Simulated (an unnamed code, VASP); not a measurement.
FeCo: VASP beside the unnamed code

```
Fe Co
1.0
     2.82002    0.00000    0.00000
     0.00000    2.82002    0.00000
     0.00000    0.00000    2.82002
Fe Co
1 1
Direct
  0.50000 0.50000 0.50000
  0.00000 0.00000 0.00000
```

Alike in both runs: task single point; functional r2SCAN; k mesh 16 × 16 × 16; occupations gaussian, width 0.05 eV; collinear spin.

|  | VASP | unnamed code |
| --- | --- | --- |
| version | VASP 6.6.1 | unnamed code |
| potentials or method | VASP PAW PBE potentials, release 64 (Fe, Co) | scalar-relativistic, plane waves, PAW |
| plane-wave cutoff (eV) | 660 | 500 |
| valence electrons in the cell | 17 | 33 |

|  | VASP | unnamed code | unnamed code less VASP |
| --- | --- | --- | --- |
| gap on the k mesh at the Fermi level (eV) | none | none | - |
| pressure (GPa) | 3.7 | 4.2 | +0.49 |
| net moment per atom (μB) | 2.40 | 2.41 | +0.010 |
| size of the moment on the site where the two differ most (μB) | 1.87 | 1.96 | +0.088 |

VASP's potentials were made for PBE, not for r2SCAN. Site moments also hang on the region over which each program counts them. A gap of «none» marks a metal or a gap that the smearing closes. With one functional, cell and mesh, what is left measures potentials, basis and numerics. VASP's potentials hold 17 valence electrons a cell and the unnamed code's 33, so a difference there can come from the potentials and not from the codes. The unnamed code's warnings: stability check not made.

How long it took:

|  | VASP | unnamed code |
| --- | --- | --- |
| wall time | not given | 49 s |
| run on | 1 core | 2 threads |
| processor | virtual AMD Turin | Intel Xeon at 2.5 GHz (Skylake/Cascade Lake) |
| launch command | `mpirun -np 1 vasp_std > vasp.out` | `dft run input.yaml --threads 2 --pin off --max-ram 5120MiB --backend cpu --events-out ev --progress --plain --runs-dir out` |

Each time is that of a single run on a host shared with other jobs, which can slow it. A time includes anything else that the run computed. The unnamed code was a development build. These times show the scale of the cost.
